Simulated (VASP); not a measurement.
Set up this calculation in VASP 6.6.1, as the native input.

* Task: electric field gradients
* Functional: PBE
* Potentials or basis: VASP PAW PBE potentials, release 64 (W_sv, S)
* Cutoff: 520 eV
* k mesh: 13 × 13 × 13
* Occupations: fermi-dirac, width 0.08 eV
* Spin: no spin polarisation
* Dipole correction: no
* Further INCAR settings: ALGO = Normal; EDIFF = 1e-08; NBANDS = 20

The structure of WS2 lies in POSCAR:

```
WS2
1.0
    1.6099690384      0.9295160577      6.2842102968
   -1.6099690384      0.9295160577      6.2842102968
    0.0000000000     -1.8590321154      6.2842102968
W S
1 2
Direct
    0.0000000000      0.0000000000      0.0000000000
    0.7503000000      0.7503000000      0.7503000000
    0.5810000000      0.5810000000      0.5810000000
```

One way to write it, as run:

INCAR

```
SYSTEM = WS2
  ALGO = Normal
  EDIFF = 1E-8
  ENCUT = 520
  GGA = PE
  ISIF = 2
  ISMEAR = -1
  LASPH = .True.
  LCHARG = .False.
  LEFG = .True.
  LREAL = .False.
  LWAVE = .False.
  NBANDS = 20
  NELM = 60
  PREC = Accurate
  SIGMA = 0.08
```

KPOINTS

```
k-points
0
Gamma
  13 13 13
  0 0 0
```

Potentials or basis: VASP PAW PBE potentials, release 64 (W_sv, S).

Command:

```console
$ cat potpaw_PBE.64/W_sv/POTCAR potpaw_PBE.64/S/POTCAR > POTCAR
$ mpirun -np 1 vasp_std > vasp.out
```

Results of the run:

The pressure is -4.5 GPa, the largest force is 1.019 eV/Å and the band gap on the k mesh is 1.11 eV (least direct gap 1.95 eV). The largest electric field gradient by atom is W -141.7; S -44.1, -36.6 V/Å².

Caveat: the cell stands under tension; without QUAD_EFG the Cq values of the log hold for a quadrupole moment of 1 mb, not for the nuclei; spin-orbit coupling is left out, which moves the levels of the heavy elements; forces of over 1 eV/Å act on the atoms, so gaps and moduli don't describe the material at rest.

Run time: 9.6 min on 1 thread of AMD EPYC 9R45 96-Core Processor (Zen 5) (shared host), peak memory 0.47 GiB.
